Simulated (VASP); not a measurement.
Here is a VASP 6.6.1 calculation.

Contents of POSCAR:

```
FeIBr
1.0
    3.7341910151      0.0000000000      0.0000000000
   -1.8670955075      3.2339042816      0.0000000000
    0.0000000000      0.0000000000     30.0400842064
Fe Br I
1 1 1
Direct
    0.0000000000      0.0000000000      0.3006199533
    0.3333333333      0.6666666667      0.3450613279
    0.6666666667      0.3333333333      0.2531177972
```

Contents of INCAR.step1:

```
SYSTEM = FeIBr
  PREC = Accurate
  ENCUT = 520
  ISMEAR = 0
  SIGMA = 0.01
  LREAL = .FALSE.
  LASPH = .TRUE.
  NELM = 60
  LDIPOL = .TRUE.
  IDIPOL = 3
  DIPOL = 0.5 0.5 0.300
  NBANDS = 18
  GGA = PE
  ALGO = Normal
  EDIFF = 1E-4
  LWAVE = .TRUE.
  LCHARG = .FALSE.
```

The input INCAR.step2:

```
SYSTEM = FeIBr
  PREC = Accurate
  ENCUT = 520
  EDIFF = 1E-6
  ISMEAR = 0
  SIGMA = 0.01
  LREAL = .FALSE.
  LASPH = .TRUE.
  NELM = 60
  ALGO = Normal
  ISIF = 2
  LWAVE = .FALSE.
  LCHARG = .TRUE.
  LDIPOL = .TRUE.
  IDIPOL = 3
  DIPOL = 0.5 0.5 0.300
  METAGGA = R2SCAN
  LMIXTAU = .TRUE.
  LELF = .TRUE.
  LVHAR = .TRUE.
  LVACPOTAV = .TRUE.
  NBANDS = 18
  ISTART = 1
```

Contents of KPOINTS:

```
regular mesh
0
G
  12 12 1
  0 0 0
```

Potentials or basis: VASP PAW PBE potentials, release 64 (Fe, Br, I).

Launch:

```sh
$ cat potpaw_PBE.64/Fe/POTCAR potpaw_PBE.64/Br/POTCAR potpaw_PBE.64/I/POTCAR > POTCAR
$ cp INCAR.step1 INCAR
$ mpirun -np 1 vasp_std > vasp.out
$ cp INCAR.step2 INCAR
$ mpirun -np 1 vasp_std > vasp.out
```

(1) Predict the largest force.

(2) Predict the band gap on the k mesh.

## Answers

(1) 0.017 eV/Å.

(2) 1.47 eV (least direct gap 1.54 eV).

Caveat: the PAW data sets were made with another functional, which shifts forces and pressure a little; spin-orbit coupling is left out, which moves the levels of the heavy elements.

Time and hardware: the r2SCAN single point behind this (3 atoms in its input) needed 12 min of wall time on one MPI rank of Intel Xeon Platinum 8259CL (Skylake/Cascade Lake). The host was shared with other jobs.
